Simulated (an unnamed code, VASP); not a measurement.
Fe2O3: VASP beside the unnamed code

```
Fe O
1.0
     2.55204    1.47342    4.64745
    -2.55204    1.47342    4.64745
     0.00000   -2.94685    4.64745
Fe O
4 6
Direct
  0.35533 0.35533 0.35533
  0.14467 0.14467 0.14467
  0.64467 0.64467 0.64467
  0.85533 0.85533 0.85533
  0.55557 0.94443 0.25000
  0.25000 0.55557 0.94443
  0.94443 0.25000 0.55557
  0.44443 0.05557 0.75000
  0.75000 0.44443 0.05557
  0.05557 0.75000 0.44443
```

Alike in both runs: task single point; functional PBE; k mesh 4 × 4 × 4; occupations gaussian, width 0.05 eV; collinear spin; Hubbard terms Fe d U = 4.0 eV.

|  | VASP | unnamed code |
| --- | --- | --- |
| version | VASP 6.6.1 | unnamed code |
| potentials or method | VASP PAW PBE potentials, release 64 (Fe_sv, O) | scalar-relativistic, plane waves, PAW |
| plane-wave cutoff (eV) | 700 | 420 |
| valence electrons in the cell | 100 | 100 |

|  | VASP | unnamed code | unnamed code less VASP |
| --- | --- | --- | --- |
| gap on the k mesh at the Fermi level (eV) | 2.16 | 2.11 | -0.041 |
| least direct gap on the mesh (eV) | 2.19 | 2.17 | -0.024 |
| pressure (GPa) | -2.2 | 0.0 | +2.20 |
| traceless stress, the component that is largest in VASP (GPa) | 0.22 | 0.00 | -0.217 |
| rms of the force components (eV/Å) | 0.024 | 0.000 | -0.0234 |
| net moment per atom (μB) | 0.00 | 0.00 | 0.000 |
| size of the moment on the site where the two differ most (μB) | 4.04 | 3.81 | -0.229 |

Site moments also hang on the region over which each program counts them. The programs project onto different local orbitals, so the same U acts differently, and such runs can settle in different states. Atom by atom the forces differ by 0.023 eV/Å (rms over components). The unnamed code's warnings: stability check not made.

Run times:

|  | VASP | unnamed code |
| --- | --- | --- |
| wall time | not given | 28 s |
| run on | 1 core | 4 threads |
| processor | Intel Xeon Platinum 8488C (Sapphire Rapids) | Arm Neoverse V2 |
| launch command | `mpirun -np 1 vasp_std > vasp.out` | `dft run input.yaml --threads 4 --pin off --max-ram 10240MiB --backend cpu --events-out ev --progress --plain --runs-dir out` |

Each time is that of a single run on a host shared with other jobs, which can slow it. A run may also have computed things that aren't shown. The unnamed code was a development build.
